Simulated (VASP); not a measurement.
Crystal: Mg2ZnS3.

```
Mg Zn S
1.0
     3.48403    2.01151    3.42996
    -3.48403    2.01151    3.42996
     0.00000   -4.02301    3.42996
Mg Zn S
2 1 3
Direct
  0.81128 0.81128 0.81128
  0.18872 0.18872 0.18872
  0.50000 0.50000 0.50000
  0.50000 0.50000 0.00000
  0.00000 0.50000 0.50000
  0.50000 0.00000 0.50000
```

The cell was generated, and may not be a known phase.

| Quantity | Value |
| --- | --- |
| Program | VASP 6.6.1 |
| Task | relaxation of cell and atoms |
| Functional | PBE |
| Potentials or basis | VASP PAW PBE potentials, release 64 (Mg, Zn, S) |
| Cutoff | 600 eV |
| k mesh | 3 × 3 × 3 |
| Occupations | gaussian, width 0.15 eV |
| Spin | no spin polarisation |

At the start: pressure -3.9 GPa; volume 24.04 Å³/atom.

**Question.** How do energy, volume and symmetry change on relaxing?

**Answer.** Over 9 steps the energy falls by 62.6 meV/atom and the volume is 24.22 Å³/atom (+0.8 %); space group R-3m (No. 166, to 0.1 Å) before and after.

Step by step:
| step | energy change (eV) | largest force (eV/Å) | pressure (GPa) | volume (Å³) |
| --- | --- | --- | --- | --- |
| 1 | 0.0000 | 1.1076 | -3.88 | 144.23 |
| 2 | -0.2699 | 0.3304 | 0.94 | 132.37 |
| 3 | -0.2700 | 0.3186 | 1.01 | 132.23 |
| 4 | -0.3023 | 0.3255 | 0.63 | 133.98 |
| 5 | -0.3176 | 0.3111 | 0.10 | 136.59 |
| 6 | -0.3408 | 0.2235 | 0.07 | 138.35 |
| 7 | -0.3698 | 0.0270 | 0.13 | 142.45 |
| 8 | -0.3728 | 0.0563 | 0.19 | 144.21 |
| 9 | -0.3754 | 0.0729 | -0.29 | 145.35 |

Final structure:
```xyz
6
Lattice="3.5441 2.0462 3.3403 -3.5441 2.0462 3.3403 0.0000 -4.0924 3.3403" Properties=species:S:1:pos:R:3 pbc="T T T"
Mg    0.0000    0.0000    7.8809
Mg    0.0000    0.0000    2.1402
Zn    0.0000    0.0000    5.0105
S     0.0000    2.0462    3.3403
S    -1.7721   -1.0231    3.3403
S     1.7721   -1.0231    3.3403
```

Caveat: the k points lie up to 0.40 Å⁻¹ apart in the final cell; the relaxation stopped at a loose force limit of 0.08 eV/Å, so its end isn't a converged minimum.

The PBE cell relaxation behind this (6 atoms in its input) took 5 min on one MPI rank of Intel Xeon 8481C. Command: `mpirun -np 1 vasp_std > vasp.out`. The host was shared, so the time is rough.
